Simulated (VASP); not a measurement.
# Zn (P6_3/mmc) in VASP: a series of runs, part 3 of 3

VASP 6.6.1.

**5. Single point, PBE (15.06 Å³/atom)**

This run uses another cell than the first one, of 15.06 Å³/atom.

INCAR reads:

```
SYSTEM = Zn
PREC     = Accurate       ! precision mode
ENCUT    = 520            ! plane-wave cutoff, eV
EDIFF    = 1E-7           ! SCF threshold, eV
ISMEAR   = -1             ! smearing method
SIGMA    = 0.03           ! smearing width, eV
LREAL    = .FALSE.        ! projectors in reciprocal space
LASPH    = .TRUE.         ! aspherical terms in the spheres
NELM     = 60             ! most SCF steps
ALGO     = Normal         ! electronic algorithm
ISIF     = 2              ! what is computed and relaxed
LWAVE    = .FALSE.        ! write WAVECAR
LCHARG   = .FALSE.        ! write CHGCAR
GGA      = PE             ! functional
NBANDS   = 19             ! bands
```

KPOINTS reads:

```
regular mesh
0
G
  18 18 8
  0 0 0
```

POSCAR reads:

```
Zn
1.0
    2.6558856186      0.0000000000      0.0000000000
   -1.3279428093      2.3000644152      0.0000000000
    0.0000000000      0.0000000000      4.9301557293
Zn
2
Direct
    0.3333333333      0.6666666667      0.2500000000
    0.6666666667      0.3333333333      0.7500000000
```

Potentials or basis: VASP PAW PBE potentials, release 64 (Zn).

Run with:

```
$ cat potpaw_PBE.64/Zn/POTCAR > POTCAR
$ mpirun -np 1 vasp_std > vasp.out
```

OUTCAR:

```text
SYSTEM = Zn
   PREC = Accurate
   ENCUT = 520
   EDIFF = 1E-7
   ISMEAR = -1
   LREAL = .FALSE.
   LASPH = .TRUE.
   NELM = 60
   ISIF = 2
   GGA = PE

 ion  position               nearest neighbor table
   1  0.333  0.667  0.250-   2 2.90   2 2.90   2 2.90   2 2.90   2 2.90   2 2.90
   2  0.667  0.333  0.750-   1 2.90   1 2.90   1 2.90   1 2.90   1 2.90   1 2.90

  LATTYP: Found a hexagonal cell.
 ALAT       =     2.6558856186
 C/A-ratio  =     1.8563132745

  Lattice vectors:

 A1 = (   2.6558856186,   0.0000000000,   0.0000000000)
 A2 = (  -1.3279428093,   2.3000644152,   0.0000000000)
 A3 = (   0.0000000000,   0.0000000000,   4.9301557293)

Analysis of symmetry for initial positions (statically):
=====================================================================
 Subroutine PRICEL returns:
 Original cell was already a primitive cell.

 Routine SETGRP: Setting up the symmetry group for a
 hexagonal supercell.

 Subroutine GETGRP returns: Found 24 space group operations
[... 155 lines left out ...]
   NGX =  9   NGY =  9   NGZ = 19

 number of electron      24.0000013 magnetization

 Free energy of the ion-electron system (eV)
  ---------------------------------------------------
  ext. energy  EPLUGINS =         0.00000000
  ---------------------------------------------------
  free energy    TOTEN  =        -2.21479546 eV

  energy without entropy =       -2.21331256  energy(sigma->0) =       -2.21405401

 E-fermi :   3.3423     XC(G=0): -11.6044

 val. band max:        3.3219221814   @ k =   0.5000   0.0000   0.5000
 cond. band min:       3.3525386956   @ k =   0.3333   0.2222   0.2500
 fundamental gap:      0.0306165142
 Fermi energy:         3.3423494313

 k-point     1 :       0.0000    0.0000    0.0000
  band No.  band energies     occupation
      1      -7.2978      2.00000
      2      -5.4705      2.00000
      3      -4.7603      2.00000
      4      -4.5278      2.00000
      5      -4.5278      2.00000
      6      -4.4768      2.00000
[... 505 lines left out ...]
      6      -4.3820      2.00000
[... 11 lines left out ...]
     18      16.2683      0.00000
     19      17.6025      0.00000

 [... further k-points ...]
[... 5 lines left out ...]
  --------------------------------------------------------------------------------------
  -------------------------------------------------------------------------------------
  Total        0.0875706      0.0875706      0.2373810      0.0000000      0.0000000      0.0000000
  in kB        4.6586382      4.6586382     12.6283458      0.0000000      0.0000000      0.0000000
  external PRESSURE =       7.3152074 kB  Pullay stress =       0.0000000 kB

 VOLUME and BASIS-vectors are now :
 -----------------------------------------------------------------------------
  energy-cutoff  :      520.00
  volume of cell :       30.12
      direct lattice vectors                 reciprocal lattice vectors
     2.655885619  0.000000000  0.000000000     0.376522239  0.217385216  0.000000000
    -1.327942809  2.300064415  0.000000000     0.000000000  0.434770432  0.000000000
     0.000000000  0.000000000  4.930155729     0.000000000  0.000000000  0.202833349

 POSITION                                       TOTAL-FORCE (eV/Angst)
 -----------------------------------------------------------------------------------
     -0.00000      1.53338      1.23254        -0.000000      0.000000     -0.000000
      1.32794      0.76669      3.69762         0.000000     -0.000000      0.000000
 -----------------------------------------------------------------------------------
    total drift:                               -0.000000      0.000000      0.000000

  FREE ENERGIE OF THE ION-ELECTRON SYSTEM (eV)
  ---------------------------------------------------
  free  energy   TOTEN  =        -2.2147954599 eV

  energy  without entropy=       -2.2133125587  energy(sigma->0) =       -2.21405401
```

Wall time 70 s (1 thread of Intel Xeon Platinum 8259CL at 2.50GHz (Skylake/Cascade Lake), shared host); peak memory 0.2 GiB.

Results:

* Free energy: -2.2148 eV
* Pressure: 0.7 GPa
* Band gap on the k mesh: zero (bands 12 and 13 overlap by 4.66 eV)

Stress tensor (GPa, compression positive):
```
0.47 0.00 0.00
0.00 0.47 0.00
0.00 0.00 1.26
```

**6. Single point, PBE (15.36 Å³/atom)**

This run uses another cell than the first one, of 15.36 Å³/atom.

INCAR reads:

```
ALGO = Normal ; EDIFF = 1E-6
ENCUT = 520 ; GGA = PE
ISIF = 2 ; ISMEAR = -1
LASPH = T ; LCHARG = F
LREAL = F ; LWAVE = F
NBANDS = 19 ; NELM = 60
PREC = Accurate ; SIGMA = 0.03
```

KPOINTS reads:

```
k-points
0
Gamma
  18 18 8
```

POSCAR reads:

```
Zn
1.0
    2.6736512679      0.0000000000      0.0000000000
   -1.3368256340      2.3154499188      0.0000000000
    0.0000000000      0.0000000000      4.9631343400
Zn
2
Direct
    0.3333333333      0.6666666667      0.2500000000
    0.6666666667      0.3333333333      0.7500000000
```

Potentials or basis: VASP PAW PBE potentials, release 64 (Zn).

Run with:

```
$ cat potpaw_PBE.64/Zn/POTCAR > POTCAR
$ mpirun -np 1 vasp_std > vasp.out
```

Wall time 61 s (1 thread of Intel Xeon Platinum 8259CL at 2.50GHz (Skylake/Cascade Lake), shared host); peak memory 0.21 GiB.

The run converged. Its results:

* Free energy: -2.2147 eV
* Pressure: -0.7 GPa
* Band gap on the k mesh: zero (bands 12 and 13 overlap by 4.66 eV)

Stress tensor (GPa, compression positive):
```
-1.13  0.00  0.00
 0.00 -1.13  0.00
 0.00  0.00  0.10
```

Levels at points of the mesh, in eV from the Fermi level:
| k point | band 10 | band 11 | band 12 | band 13 | band 14 | band 15 |
| --- | --- | --- | --- | --- | --- | --- |
| (0.00, 0.00, 0.00) | -7.24 | -7.24 | -3.74 | -3.21 | 13.37 | 16.99 |
| (0.50, 0.00, 0.00) | -7.05 | -2.97 | -2.32 | 2.44 | 3.38 | 3.87 |
| (0.00, 0.00, 0.50) | -7.33 | -7.33 | -7.33 | 4.40 | 4.40 | 18.41 |
| (0.50, 0.00, 0.50) | -7.06 | -1.99 | -1.99 | -0.06 | -0.06 | 9.91 |

**7. The runs side by side**

```tsv
cell	gap on the mesh (eV)	pressure (GPa)
a = 2.610, b = 2.610, c = 4.846 Å, angles 90.0, 90.0, 120.0°, 2 atoms	none	5.4
a = 2.629, b = 2.629, c = 4.880 Å, angles 90.0, 90.0, 120.0°, 2 atoms	none	3.3
a = 2.647, b = 2.647, c = 4.913 Å, angles 90.0, 90.0, 120.0°, 2 atoms	none	1.5
a = 2.656, b = 2.656, c = 4.930 Å, angles 90.0, 90.0, 120.0°, 2 atoms	none	0.7
a = 2.674, b = 2.674, c = 4.963 Å, angles 90.0, 90.0, 120.0°, 2 atoms	none	-0.7
```

Alike in all rows: task single point; level PBE; potentials or basis VASP PAW PBE potentials, release 64 (Zn); no spin polarisation; k mesh 18 × 18 × 8; cutoff (eV) 520; smearing fermi-dirac 0.03 eV.

Caveats: the cell stands under pressure (at least some runs).

Total energies depend on the potentials used, so only differences within one code and one set of settings carry meaning.

The gap in the log of VASP goes by the Fermi energy; the results here count the filled bands.